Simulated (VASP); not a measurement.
Here is a VASP 6.6.1 calculation.

Contents of INCAR:

```
PREC = Accurate
ENCUT = 520
EDIFF = 1E-7
ISMEAR = 0
SIGMA = 0.1
LREAL = False
LASPH = True
NELM = 80
ALGO = Normal
ISIF = 2
LWAVE = False
LCHARG = False
GGA = PE
NBANDS = 58
```

Contents of KPOINTS:

```
regular mesh
0
Gamma
  12 12 2
```

POSCAR

```
ScTi2O2
1.0
    3.0249096460      0.0000000000      0.0000000000
   -1.5124548230      2.6196485975      0.0000000000
    0.0000000000      0.0000000000     15.0328574559
Sc Ti O
2 4 4
Direct
    0.3333333333      0.6666666667      0.2500000000
    0.6666666667      0.3333333333      0.7500000000
    0.6666666667      0.3333333333      0.0750011767
    0.6666666667      0.3333333333      0.4249988233
    0.3333333333      0.6666666667      0.9249988233
    0.3333333333      0.6666666667      0.5750011767
    0.0000000000      0.0000000000      0.1586359265
    0.0000000000      0.0000000000      0.3413640735
    0.0000000000      0.0000000000      0.6586359265
    0.0000000000      0.0000000000      0.8413640735
```

Potentials or basis: VASP PAW PBE potentials, release 64 (Sc_sv, Ti_sv, O).

Launch:

```sh
$ cat potpaw_PBE.64/Sc_sv/POTCAR potpaw_PBE.64/Ti_sv/POTCAR potpaw_PBE.64/O/POTCAR > POTCAR
$ mpirun -np 1 vasp_std > vasp.out
```

**Question.** Estimate the largest force.

**Answer.** 0.045 eV/Å.

**Question.** What does it give for the pressure?

**Answer.** 0.6 GPa.

Forces on the atoms (eV/Å):
```
Sc   0.000  0.000  0.000
Sc   0.000  0.000  0.000
Ti   0.000  0.000 -0.045
Ti   0.000  0.000  0.045
Ti   0.000  0.000  0.045
Ti   0.000  0.000 -0.045
O    0.000  0.000 -0.025
O    0.000  0.000  0.025
O    0.000  0.000 -0.025
O    0.000  0.000  0.025
```

Cost: the PBE single point behind this (10 atoms in its input) needed 2.9 min of wall time on one MPI rank of Intel Xeon 6975P-C (Granite Rapids). The host was shared with other jobs, which can slow a run.
